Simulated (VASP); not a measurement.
# ZnO in VASP: notebook

The runs below take ZnO through single point, with PBE, r2SCAN.

Everything below comes from runs of VASP 6.6.1. Logs are shortened: lines on timing, memory, paths and dates and some standing lists are left out, and cuts for length are marked.

### 1 The cell of the first run

Symmetry: P6_3mc, No. 186, hexagonal system. The conventional cell has a = 3.235 Å, b = 3.235 Å, c = 5.081 Å, α = 90.00°, β = 90.00°, γ = 120.00°. Zn (site symmetry 3m) has 4 O at 1.95 to 1.97 Å within 2.6 Å. O (site symmetry 3m) has 4 Zn at 1.95 to 1.97 Å within 2.6 Å.

### 2 Single point, PBE (uniaxial z strain -2.5%)

Input file INCAR:

```
SYSTEM = ZnO
ALGO = Normal
EDIFF = 1E-6
ENCUT = 910
GGA = PE
GGA_COMPAT = .False.
ISIF = 2
ISMEAR = -1
LASPH = .True.
LCHARG = .False.
LREAL = .False.
LWAVE = .False.
NBANDS = 26
NELM = 120
PREC = Accurate
SIGMA = 0.02
```

Input file KPOINTS:

```
k-points
0
Gamma
  12 12 6
  0 0 0
```

Input file POSCAR:

```
ZnO
1.0
    3.2353408614      0.0000000000      0.0000000000
   -1.6176704307      2.8018873759      0.0000000000
    0.0000000000      0.0000000000      5.0806780271
Zn O
2 2
Direct
    0.3333333333      0.6666666667     -0.0059025023
    0.6666666667      0.3333333333      0.4940974977
    0.3333333333      0.6666666667      0.3809025023
    0.6666666667      0.3333333333      0.8809025023
```

Potentials or basis: VASP PAW PBE potentials, release 64 (Zn, O_h).

Command:

```bash
cat potpaw_PBE.64/Zn/POTCAR potpaw_PBE.64/O_h/POTCAR > POTCAR
mpirun -np 1 vasp_std > vasp.out
```

OUTCAR:

```text
SYSTEM = ZnO
   EDIFF = 1E-6
   ENCUT = 910
   GGA = PE
   ISIF = 2
   ISMEAR = -1
   LASPH = .True.
   LREAL = .False.
   NELM = 120
   PREC = Accurate

 ion  position               nearest neighbor table
   1  0.333  0.667  0.994-   4 1.95   4 1.95   4 1.95   3 1.97
   2  0.667  0.333  0.494-   3 1.95   3 1.95   3 1.95   4 1.97
   3  0.333  0.667  0.381-   2 1.95   2 1.95   2 1.95   1 1.97
   4  0.667  0.333  0.881-   1 1.95   1 1.95   1 1.95   2 1.97

  LATTYP: Found a hexagonal cell.
 ALAT       =     3.2353408614
 C/A-ratio  =     1.5703687014

  Lattice vectors:

 A1 = (   3.2353408614,   0.0000000000,   0.0000000000)
 A2 = (  -1.6176704307,   2.8018873759,   0.0000000000)
 A3 = (   0.0000000000,   0.0000000000,   5.0806780271)

Analysis of symmetry for initial positions (statically):
=====================================================================
 Subroutine PRICEL returns:
 Original cell was already a primitive cell.

 Routine SETGRP: Setting up the symmetry group for a
 hexagonal supercell.

 Subroutine GETGRP returns: Found 12 space group operations
 (whereof  6 operations were pure point group operations)
 out of a pool of 24 trial point group operations.

The static configuration has the point symmetry C_3v.
 The point group associated with its full space group is C_6v.

Analysis of symmetry for dynamics (positions and initial velocities):
=====================================================================
 Subroutine PRICEL returns:
 Original cell was already a primitive cell.

 Routine SETGRP: Setting up the symmetry group for a
 hexagonal supercell.

 Subroutine GETGRP returns: Found 12 space group operations
 (whereof  6 operations were pure point group operations)
 out of a pool of 24 trial point group operations.

The dynamic configuration has the point symmetry C_3v.
 The point group associated with its full space group is C_6v.

 Subroutine INISYM returns: Found 12 space group operations
 (whereof  6 operations are pure point group operations),
 and found     1 'primitive' translations

----------------------------------------------------------------------------------------

                                     Primitive cell

  volume of cell :      46.0567

[... 83 lines left out ...]
   PREC   = accura    normal or accurate (medium, high low for compatibility)
   ISTART =      0    job   : 0-new  1-cont  2-samecut
   ICHARG =      2    charge: 1-file 2-atom 10-const
   ISPIN  =      1    spin polarized calculation?
   LNONCOLLINEAR =      F non collinear calculations
   LSORBIT =      F    spin-orbit coupling
   LASPH  =      T    aspherical Exc in radial PAW
   ENCUT  =  910.0 eV  66.88 Ry    8.18 a.u.   7.96  7.96 12.50*2*pi/ulx,y,z
   NELM   =    120;   NELMIN=  2; NELMDL= -5     # of ELM steps
   EDIFF  = 0.1E-05   stopping-criterion for ELM
   LREAL  =      F    real-space projection
   EDIFFG = 0.1E-04   stopping-criterion for IOM
   NSW    =      0    number of steps for IOM
   IBRION =     -1    ionic relax: 0-MD 1-quasi-New 2-CG
   NFREE  =      0    steps in history (QN), initial steepest desc. (CG)
   ISIF   =      2    stress and relaxation
   ISYM   =      2    0-nonsym 1-usesym 2-fastsym
   POTIM  = 0.5000    time-step for ionic-motion
   TEBEG  =    0.0;   TEEND  =   0.0 temperature during run
   PSTRESS=    0.0 pullay stress
   NELECT =      36.0000    total number of electrons
   NUPDOWN=      -1.0000    fix difference up-down
   EMIN   =  10.00;   EMAX   =-10.00  energy-range for DOS
   EFERMI =   0.00;   METHOD = LEGACY
   ISMEAR =    -1;   SIGMA  =   0.02  broadening in eV -4-tet -1-fermi 0-gaus
   EFERMI_NEDOS =   21; number of points for ismear=-14 and -15
   IALGO  =     38    algorithm
   IMIX   =      4    mixing-type and parameters
     AMIX     =   0.40;   BMIX     =  1.00
     AMIX_MAG =   1.60;   BMIX_MAG =  1.00
  volume/ion in A,a.u.               =      11.51        77.70
  Fermi-wavevector in a.u.,A,eV,Ry     =   1.508035  2.849774 30.941971  2.274171
  Thomas-Fermi vector in A             =   2.618543
   LORBIT       =      0    0 simple, 1 ext, 2 COOP (PROOUT), +10 PAW based schemes
   GGA     = PE    functional components
   LHFCALC =     F    Hartree Fock is set to
   AEXX    =    0.0000 exact exchange contribution
   IVDW    =     0    specifies the selected vdW correction
   LEPSILON=     F    determine dielectric tensor
   LRPA    =     F    only Hartree local field effects (RPA)
 non-spin polarized calculation
  energy-cutoff  :      910.00
  volume of cell :       46.06
 maximum number of plane-waves:      2904
 NGX is ok and might be reduce to    32
   NGX = 15   NGY = 15   NGZ = 25

 number of electron      36.0000010 magnetization

 Free energy of the ion-electron system (eV)
  ---------------------------------------------------
  ext. energy  EPLUGINS =         0.00000000
  ---------------------------------------------------
  free energy    TOTEN  =       -17.74732211 eV

  energy without entropy =      -17.74732211  energy(sigma->0) =      -17.74732211

 E-fermi :   2.1988     XC(G=0): -11.0908

 val. band max:        1.8305942624   @ k =   0.0000   0.0000   0.0000
 cond. band min:       2.6913813976   @ k =   0.0000   0.0000   0.0000
 fundamental gap:      0.8607871352
 Fermi energy:         2.1988114505

 k-point     1 :       0.0000    0.0000    0.0000
  band No.  band energies     occupation
      1     -16.5184      2.00000
      2     -15.7078      2.00000
      3      -4.0375      2.00000
      4      -4.0375      2.00000
      5      -3.9546      2.00000
      6      -3.8761      2.00000
[... 685 lines left out ...]
     25      15.4653      0.00000
     26      16.0042      0.00000

 [... further k-points ...]
[... 5 lines left out ...]
  --------------------------------------------------------------------------------------
  -------------------------------------------------------------------------------------
  Total        2.9375021      2.9375021      3.6188596      0.0000000      0.0000000      0.0000000
  in kB      102.1871706    102.1871706    125.8896198      0.0000000      0.0000000      0.0000000
  external PRESSURE =     110.0879870 kB  Pullay stress =       0.0000000 kB

 VOLUME and BASIS-vectors are now :
 -----------------------------------------------------------------------------
  energy-cutoff  :      910.00
  volume of cell :       46.06
      direct lattice vectors                 reciprocal lattice vectors
     3.235340861  0.000000000  0.000000000     0.309086443  0.178451141  0.000000000
    -1.617670431  2.801887376  0.000000000     0.000000000  0.356902283  0.000000000
     0.000000000  0.000000000  5.080678027     0.000000000  0.000000000  0.196824124

 POSITION                                       TOTAL-FORCE (eV/Angst)
 -----------------------------------------------------------------------------------
     -0.00000      1.86792      5.05069         0.000000      0.000000     -0.011697
      1.61767      0.93396      2.51035        -0.000000     -0.000000     -0.011697
     -0.00000      1.86792      1.93524         0.000000      0.000000      0.011697
      1.61767      0.93396      4.47558        -0.000000     -0.000000      0.011697
 -----------------------------------------------------------------------------------
    total drift:                               -0.000000     -0.000000     -0.000080

  FREE ENERGIE OF THE ION-ELECTRON SYSTEM (eV)
  ---------------------------------------------------
  free  energy   TOTEN  =       -17.7473221063 eV

  energy  without entropy=      -17.7473221063  energy(sigma->0) =      -17.74732211
```

It took 69 s on 1 thread of Intel Xeon 6975P-C (Granite Rapids), shared host; peak memory 0.33 GiB.

What came out:

| Quantity | Value |
| --- | --- |
| Free energy | -17.7473 eV |
| Pressure | 11.0 GPa |
| Largest force | 0.012 eV/Å |
| Band gap on the k mesh | 0.86 eV |

Forces on the atoms (eV/Å):
```
Zn   0.000  0.000 -0.012
Zn   0.000  0.000 -0.012
O    0.000  0.000  0.012
O    0.000  0.000  0.012
```

Caveat: the cell differs from its parent crystal (uniaxial z strain -2.5%); the cutoff is under 1.25 times the usual one of these potentials, so pressure, stress and relaxed cells hold a basis-set (Pulay) error; the cell stands under pressure.

### 3 Single point, PBE

This run uses another cell than the first one, of 11.81 Å³/atom.

INCAR is that of step 2.

KPOINTS is that of step 2.

Input file POSCAR:

```
ZnO
1.0
    3.2353408614      0.0000000000      0.0000000000
   -1.6176704307      2.8018873759      0.0000000000
    0.0000000000      0.0000000000      5.2109518227
Zn O
2 2
Direct
    0.3333333333      0.6666666667     -0.0023477534
    0.6666666667      0.3333333333      0.4976522466
    0.3333333333      0.6666666667      0.3773477534
    0.6666666667      0.3333333333      0.8773477534
```

Potentials or basis: VASP PAW PBE potentials, release 64 (Zn, O_h).

Command:

```bash
cat potpaw_PBE.64/Zn/POTCAR potpaw_PBE.64/O_h/POTCAR > POTCAR
mpirun -np 1 vasp_std > vasp.out
```

OUTCAR:

```text
SYSTEM = ZnO
   EDIFF = 1E-6
   ENCUT = 910
   GGA = PE
   ISIF = 2
   ISMEAR = -1
   LASPH = .True.
   LREAL = .False.
   NELM = 120
   PREC = Accurate

 ion  position               nearest neighbor table
   1  0.333  0.667  0.998-   4 1.97   4 1.97   4 1.97   3 1.98
   2  0.667  0.333  0.498-   3 1.97   3 1.97   3 1.97   4 1.98
   3  0.333  0.667  0.377-   2 1.97   2 1.97   2 1.97   1 1.98
   4  0.667  0.333  0.877-   1 1.97   1 1.97   1 1.97   2 1.98

  LATTYP: Found a hexagonal cell.
 ALAT       =     3.2353408614
 C/A-ratio  =     1.6106345655

  Lattice vectors:

 A1 = (   3.2353408614,   0.0000000000,   0.0000000000)
 A2 = (  -1.6176704307,   2.8018873759,   0.0000000000)
 A3 = (   0.0000000000,   0.0000000000,   5.2109518227)

Analysis of symmetry for initial positions (statically):
=====================================================================
 Subroutine PRICEL returns:
 Original cell was already a primitive cell.

 Routine SETGRP: Setting up the symmetry group for a
 hexagonal supercell.

 Subroutine GETGRP returns: Found 12 space group operations
 (whereof  6 operations were pure point group operations)
 out of a pool of 24 trial point group operations.

The static configuration has the point symmetry C_3v.
 The point group associated with its full space group is C_6v.

Analysis of symmetry for dynamics (positions and initial velocities):
=====================================================================
 Subroutine PRICEL returns:
 Original cell was already a primitive cell.

 Routine SETGRP: Setting up the symmetry group for a
 hexagonal supercell.

 Subroutine GETGRP returns: Found 12 space group operations
 (whereof  6 operations were pure point group operations)
 out of a pool of 24 trial point group operations.

The dynamic configuration has the point symmetry C_3v.
 The point group associated with its full space group is C_6v.

 Subroutine INISYM returns: Found 12 space group operations
 (whereof  6 operations are pure point group operations),
 and found     1 'primitive' translations

----------------------------------------------------------------------------------------

                                     Primitive cell

  volume of cell :      47.2376

  direct lattice vectors                    reciprocal lattice vectors
     3.235340861  0.000000000  0.000000000     0.309086443  0.178451141  0.000000000
    -1.617670431  2.801887376  0.000000000     0.000000000  0.356902283  0.000000000
     0.000000000  0.000000000  5.210951823     0.000000000  0.000000000  0.191903521

  length of vectors
     3.235340861  3.235340861  5.210951823     0.356902283  0.356902283  0.191903521

  position of ions in fractional coordinates (direct lattice)
     0.333333333  0.666666667  0.997652247
     0.666666667  0.333333333  0.497652247
     0.333333333  0.666666667  0.377347753
     0.666666667  0.333333333  0.877347753

  ion indices of the primitive-cell ions
   primitive index   ion index
                 1           1
                 2           2
                 3           3
                 4           4

----------------------------------------------------------------------------------------

 KPOINTS: k-points

Automatic generation of k-mesh.
 Grid dimensions read from file:
 generate k-points for:   12   12    6

 Generating k-lattice:

  Cartesian coordinates                     Fractional coordinates (reciprocal lattice)
     0.025757204  0.014870928  0.000000000     0.083333333  0.000000000  0.000000000
     0.000000000  0.029741857  0.000000000     0.000000000  0.083333333  0.000000000
     0.000000000  0.000000000  0.031983920     0.000000000  0.000000000  0.166666667

  Length of vectors
     0.029741857  0.029741857  0.031983920

  Shift w.r.t. Gamma in fractional coordinates (k-lattice)
     0.000000000  0.000000000  0.000000000

 Subroutine IBZKPT returns following result:
 ===========================================

 Found     76 irreducible k-points:

 Following reciprocal coordinates:
            Coordinates               Weight
  0.000000  0.000000  0.000000      1.000000
  0.083333 -0.000000  0.000000      6.000000
  0.166667 -0.000000  0.000000      6.000000
  0.250000  0.000000  0.000000      6.000000
  0.333333  0.000000  0.000000      6.000000
  0.416667 -0.000000  0.000000      6.000000
[... 16 lines left out ...]
  0.250000  0.000000  0.166667     12.000000
  0.333333  0.000000  0.166667     12.000000
 [... further k-points ...]
   k-points           NKPTS =     76   k-points in BZ     NKDIM =     76   number of bands    NBANDS=     26
   number of dos      NEDOS =    301   number of ions     NIONS =      4
   total plane-waves  NPLWV =  55296
   dimension x,y,z NGX =    32 NGY =   32 NGZ =   54
   dimension x,y,z NGXF=    64 NGYF=   64 NGZF=  108
   ions per type =               2   2
   NGX,Y,Z   is equivalent  to a cutoff of  16.44, 16.44, 17.23 a.u.
   NGXF,Y,Z  is equivalent  to a cutoff of  32.89, 32.89, 34.46 a.u.
 SYSTEM =  ZnO
   PREC   = accura    normal or accurate (medium, high low for compatibility)
   ISTART =      0    job   : 0-new  1-cont  2-samecut
   ICHARG =      2    charge: 1-file 2-atom 10-const
   ISPIN  =      1    spin polarized calculation?
   LNONCOLLINEAR =      F non collinear calculations
   LSORBIT =      F    spin-orbit coupling
   LASPH  =      T    aspherical Exc in radial PAW
   ENCUT  =  910.0 eV  66.88 Ry    8.18 a.u.   7.96  7.96 12.82*2*pi/ulx,y,z
   NELM   =    120;   NELMIN=  2; NELMDL= -5     # of ELM steps
   EDIFF  = 0.1E-05   stopping-criterion for ELM
   LREAL  =      F    real-space projection
   EDIFFG = 0.1E-04   stopping-criterion for IOM
   NSW    =      0    number of steps for IOM
   IBRION =     -1    ionic relax: 0-MD 1-quasi-New 2-CG
   NFREE  =      0    steps in history (QN), initial steepest desc. (CG)
   ISIF   =      2    stress and relaxation
   ISYM   =      2    0-nonsym 1-usesym 2-fastsym
   POTIM  = 0.5000    time-step for ionic-motion
   TEBEG  =    0.0;   TEEND  =   0.0 temperature during run
   PSTRESS=    0.0 pullay stress
   NELECT =      36.0000    total number of electrons
   NUPDOWN=      -1.0000    fix difference up-down
   EMIN   =  10.00;   EMAX   =-10.00  energy-range for DOS
   EFERMI =   0.00;   METHOD = LEGACY
   ISMEAR =    -1;   SIGMA  =   0.02  broadening in eV -4-tet -1-fermi 0-gaus
   EFERMI_NEDOS =   21; number of points for ismear=-14 and -15
   IALGO  =     38    algorithm
   IMIX   =      4    mixing-type and parameters
     AMIX     =   0.40;   BMIX     =  1.00
     AMIX_MAG =   1.60;   BMIX_MAG =  1.00
  volume/ion in A,a.u.               =      11.81        79.69
  Fermi-wavevector in a.u.,A,eV,Ry     =   1.495362  2.825825 30.424099  2.236108
  Thomas-Fermi vector in A             =   2.607517
   LORBIT       =      0    0 simple, 1 ext, 2 COOP (PROOUT), +10 PAW based schemes
   GGA     = PE    functional components
   LHFCALC =     F    Hartree Fock is set to
   AEXX    =    0.0000 exact exchange contribution
   IVDW    =     0    specifies the selected vdW correction
   LEPSILON=     F    determine dielectric tensor
   LRPA    =     F    only Hartree local field effects (RPA)
 non-spin polarized calculation
  energy-cutoff  :      910.00
  volume of cell :       47.24
 maximum number of plane-waves:      2968
 NGX is ok and might be reduce to    32
   NGX = 15   NGY = 15   NGZ = 25

 number of electron      36.0000005 magnetization

 Free energy of the ion-electron system (eV)
  ---------------------------------------------------
  ext. energy  EPLUGINS =         0.00000000
  ---------------------------------------------------
  free energy    TOTEN  =       -17.82191424 eV

  energy without entropy =      -17.82191424  energy(sigma->0) =      -17.82191424

 E-fermi :   2.0132     XC(G=0): -10.9556

 val. band max:        1.6005975011   @ k =   0.0000   0.0000   0.0000
 cond. band min:       2.3956125000   @ k =   0.0000   0.0000   0.0000
 fundamental gap:      0.7950149988
 Fermi energy:         2.0132452757

 k-point     1 :       0.0000    0.0000    0.0000
  band No.  band energies     occupation
      1     -16.5557      2.00000
      2     -15.8220      2.00000
      3      -4.1370      2.00000
      4      -4.1370      2.00000
      5      -4.0985      2.00000
      6      -4.0833      2.00000
[... 18 lines left out ...]
     25      15.8101      0.00000
     26      15.8101      0.00000
[... 644 lines left out ...]
      4      -4.1997      2.00000
      5      -3.8982      2.00000
      6      -3.7480      2.00000
[... 18 lines left out ...]
     25      15.0828      0.00000
     26      15.6837      0.00000

 [... further k-points ...]
[... 5 lines left out ...]
  --------------------------------------------------------------------------------------
  -------------------------------------------------------------------------------------
  Total        2.0095248      2.0095248      2.0460898      0.0000000      0.0000000      0.0000000
  in kB       68.1578949     68.1578949     69.3980859      0.0000000      0.0000000      0.0000000
  external PRESSURE =      68.5712919 kB  Pullay stress =       0.0000000 kB

 VOLUME and BASIS-vectors are now :
 -----------------------------------------------------------------------------
  energy-cutoff  :      910.00
  volume of cell :       47.24
      direct lattice vectors                 reciprocal lattice vectors
     3.235340861  0.000000000  0.000000000     0.309086443  0.178451141  0.000000000
    -1.617670431  2.801887376  0.000000000     0.000000000  0.356902283  0.000000000
     0.000000000  0.000000000  5.210951823     0.000000000  0.000000000  0.191903521

 POSITION                                       TOTAL-FORCE (eV/Angst)
 -----------------------------------------------------------------------------------
     -0.00000      1.86792      5.19872        -0.000000     -0.000000      0.003890
      1.61767      0.93396      2.59324         0.000000      0.000000      0.003890
     -0.00000      1.86792      1.96634        -0.000000      0.000000     -0.003890
      1.61767      0.93396      4.57182         0.000000     -0.000000     -0.003890
 -----------------------------------------------------------------------------------
    total drift:                               -0.000000      0.000000     -0.002155

  FREE ENERGIE OF THE ION-ELECTRON SYSTEM (eV)
  ---------------------------------------------------
  free  energy   TOTEN  =       -17.8219142376 eV

  energy  without entropy=      -17.8219142375  energy(sigma->0) =      -17.82191424
```

It took 95 s on 1 thread of Intel Xeon Platinum 8488C (Sapphire Rapids), shared host; peak memory 0.34 GiB.

What came out:

```
Free energy            : -17.8219 eV
Pressure               : 6.9 GPa
Largest force          : 0.004 eV/Å
Band gap on the k mesh : 0.80 eV
```

Forces in eV/Å, atoms in the order of the input:
```
Zn   0.000  0.000  0.004
Zn   0.000  0.000  0.004
O    0.000  0.000 -0.004
O    0.000  0.000 -0.004
```

Levels at points of the mesh, in eV from the valence-band top:
```tsv
k point	band 15	band 16	band 17	band 18	band 19	band 20	band 21	band 22
(0.00, 0.00, 0.00)	-0.80	-0.09	0.00	0.00	0.79	5.25	8.23	12.93
(0.50, 0.00, 0.00)	-2.85	-2.29	-1.30	-0.85	5.81	6.88	7.60	8.56
(0.00, 0.00, 0.50)	-0.40	-0.40	-0.40	-0.40	3.47	3.47	10.10	10.10
(0.50, 0.00, 0.50)	-1.53	-1.53	-1.39	-1.39	5.72	5.72	8.47	8.47
```

Caveat: the cutoff is under 1.25 times the usual one of these potentials, so pressure, stress and relaxed cells hold a basis-set (Pulay) error; the cell stands under pressure.

(Part 1 of 2 ends here.)
